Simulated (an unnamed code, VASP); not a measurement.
# Si in VASP and in the unnamed code

```
Si
1.0
    -2.39913    2.37919    1.32927
     2.37919   -2.39913    1.32927
     2.36356    2.36356   -1.36484
Si
2
Direct
  0.25000 0.75000 0.50000
  0.50000 0.50000 0.00000
```

Change from the starting cell: equal xy, yz and zx shear strains of -1.5 %, PAW files.

Alike in both runs: task electric field gradients; functional r2SCAN; k mesh 16 × 16 × 16; occupations fermi-dirac, width 0.08 eV; no spin polarisation.

|  | VASP | unnamed code |
| --- | --- | --- |
| version | VASP 6.6.1 | unnamed code |
| potentials or method | VASP PAW PBE potentials, release 64 (Si) | PAW with the unnamed code's default frozen-core files, scalar-relativistic |
| plane-wave cutoff (eV) | 520 | 500 |
| valence electrons in the cell | 8 | 8 |

|  | VASP | unnamed code | unnamed code less VASP |
| --- | --- | --- | --- |
| pressure (GPa) | 2.4 | 2.6 | +0.12 |
| traceless stress, the component that is largest in VASP (GPa) | 1.66 | 1.65 | -0.010 |
| rms of the force components (eV/Å) | 0.026 | 0.026 | +0.0002 |
| size of Vzz on the site where it differs most (V/Å²) | 20.6 | 20.4 | -0.24 |

VASP's potentials were made for PBE, not for r2SCAN. Atom by atom the forces differ by 0.000 eV/Å (rms over components). The functional is the same, so the differences come from potentials, cutoffs and numerics.

Run times:

- unnamed code: 32 s of wall time on 1 thread of an AMD EPYC 7R43 (Zen 3), started by `dft run input.yaml --threads 1 --pin off --max-ram 2048MiB --backend cpu --events-out ev --progress --plain --runs-dir out`.

Each run was timed once on a host shared with other jobs, which can slow it. A time includes anything else that the run computed. The unnamed code was a development build. These times show the scale of the cost.
